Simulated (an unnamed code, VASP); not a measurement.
Two plane-wave programs on GaAs

```xyz
2
Lattice="-0.0270 2.8344 2.8344 2.8344 -0.0270 2.8344 2.8344 2.8344 -0.0270" Properties=species:S:1:pos:R:3 pbc="T T T"
Ga   -0.0034   -0.0034   -0.0034
As    1.4139    1.4139    1.4139
```

Change from the starting cell: epitaxial_111 strain +1.0%.

Alike in both runs: task single point; functional HSE06; k mesh 6 × 6 × 6; no spin polarisation.

|  | VASP | unnamed code |
| --- | --- | --- |
| version | VASP 6.6.1 | unnamed code |
| potentials or method | VASP PAW PBE potentials, release 64 (Ga_d, As) | plane waves, PAW |
| plane-wave cutoff (eV) | 520 | 420 |
| occupations | gaussian, width 0.01 eV | fixed |
| valence electrons in the cell | 18 | 28 |

The unnamed code gave:

| Quantity | Value |
| --- | --- |
| gap on the k mesh at the Fermi level (eV) | 1.16 |
| pressure (GPa) | -0.5 |
| traceless stress, the component that is largest in VASP (GPa) | 0.56 |

**Question.** Estimate VASP's values.

**Answer.** gap on the k mesh at the Fermi level (eV): 1.16; pressure (GPa): -0.6; traceless stress, the component that is largest in VASP (GPa): 0.56.

VASP's potentials hold 18 valence electrons a cell and the unnamed code's 28, so a difference there can come from the potentials and not from the codes. The unnamed code's warnings: stress exchange threshold loose, stress scf threshold loose.

How long it took:

|  | VASP | unnamed code |
| --- | --- | --- |
| wall time | not given | 38 s |
| run on | 4 cores (one MPI rank each) | 2 threads |
| processor | Intel Xeon Platinum 8375C (Ice Lake) | AMD EPYC 7R13 (Zen 3) |
| GPUs | none | 1 NVIDIA H100 GPU |
| launch command | `mpirun -np 4 vasp_std > vasp.out` | not recorded |

Each run was timed once on a host shared with other jobs, which can slow it. A time includes anything else that the run computed. The unnamed code was a development build.
